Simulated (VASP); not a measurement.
**ScAlN2: single point with HSE06**

The system is ScAlN2.

```
Al Sc N
1.0
     3.33426    0.00000    0.00000
    -1.66713    2.88755    0.00000
     0.00000    0.00000    5.18524
Al Sc N
1 1 2
Direct
  0.33333 0.66667 0.99935
  0.66667 0.33333 0.48556
  0.33333 0.66667 0.36204
  0.66667 0.33333 0.90305
```

This cell differs from its parent crystal: strain +0.4%.

* Program: VASP 6.6.1
* Task: single point
* Functional: HSE06
* Potentials or basis: VASP PAW PBE potentials, release 64 (Al, Sc_sv, N)
* Cutoff: 520 eV
* k mesh: 6 × 6 × 4
* Occupations: gaussian, width 0.01 eV
* Spin: no spin polarisation
* Dipole correction: no
* Grid for exact exchange (PRECFOCK): Normal
* Further INCAR settings: ALGO = Normal; EDIFF = 1e-06; NBANDS = 20
* Share of exact exchange: 0.25
* Screening parameter: 0.2079 1/Å

| Quantity | Value |
| --- | --- |
| Pressure | -1.9 GPa |
| Largest force | 0.049 eV/Å |
| Band gap on the k mesh | 4.40 eV (least direct gap 4.49 eV) |

Forces on the atoms (eV/Å):
```
Al   0.000  0.000  0.049
Sc   0.000  0.000 -0.017
N    0.000  0.000  0.014
N    0.000  0.000 -0.046
```

Levels at points of the mesh, in eV from the valence-band top:
| k point | band 10 | band 11 | band 12 | band 13 | band 14 | band 15 |
| --- | --- | --- | --- | --- | --- | --- |
| (0.00, 0.00, 0.00) | -0.58 | -0.58 | -0.32 | 4.40 | 6.70 | 6.70 |
| (0.50, 0.00, 0.00) | -1.58 | -0.55 | -0.33 | 4.99 | 6.23 | 7.16 |
| (0.00, 0.00, 0.50) | -1.52 | -0.56 | -0.56 | 6.10 | 7.07 | 7.07 |
| (0.50, 0.00, 0.50) | -1.76 | -0.31 | -0.25 | 5.11 | 6.07 | 7.13 |

It took 20 min on 4 MPI ranks on Intel(R) Xeon(R) Platinum 8259CL CPU @ 2.50GHz (Skylake/Cascade Lake) (shared host), peak memory 0.3 GiB a rank.

Caveat: the cell differs from its parent crystal (strain +0.4%); the PAW data sets were made with another functional, which shifts forces and pressure a little. A k mesh can miss the band edges.
